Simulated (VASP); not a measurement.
Here is a VASP 6.6.1 calculation.

File INCAR:

```
SYSTEM = MnF2
ALGO = Normal
EDIFF = 1E-7
ENCUT = 520
GGA = PS
ISIF = 2
ISMEAR = -1
LASPH = .True.
LCHARG = .False.
LREAL = .False.
LWAVE = .False.
NBANDS = 36
NELM = 60
PREC = Accurate
SIGMA = 0.05
```

Contents of KPOINTS:

```
k-points
0
Gamma
  6 6 8
  0 0 0
```

File POSCAR:

```
MnF2
1.0
    4.8738000000      0.0000000000      0.0000000000
    0.0000000000      4.8738000000      0.0000000000
    0.0000000000      0.0000000000      3.3107000000
Mn F
2 4
Direct
    0.5000000000      0.5000000000      0.5000000000
    0.0000000000      0.0000000000      0.0000000000
    0.8053000000      0.1947000000      0.5000000000
    0.6947000000      0.6947000000      0.0000000000
    0.1947000000      0.8053000000      0.5000000000
    0.3053000000      0.3053000000      0.0000000000
```

Potentials or basis: VASP PAW PBE potentials, release 64 (Mn_pv, F).

Command:

```sh
$ cat potpaw_PBE.64/Mn_pv/POTCAR potpaw_PBE.64/F/POTCAR > POTCAR
$ mpirun -np 1 vasp_std > vasp.out
```

(1) Estimate the pressure.

(2) Estimate the band gap on the k mesh.

(3) Estimate the largest force.

## Answers

(1) -20.8 GPa.

(2) zero (band 27 reaches 3.14 eV, above the bottom of band 28 at 2.95 eV).

(3) 0.072 eV/Å.

Caveat: the PAW data sets were made with another functional, which shifts forces and pressure a little; the run has no spin polarisation; semilocal functionals often make such compounds metallic where correlation or magnetic order opens a gap, which also shifts bond lengths.

Run time: the PBEsol single point behind this (6 atoms in its input) took 2.3 min on one MPI rank of AMD EPYC 7R13 (Zen 3). The host was shared with other jobs.
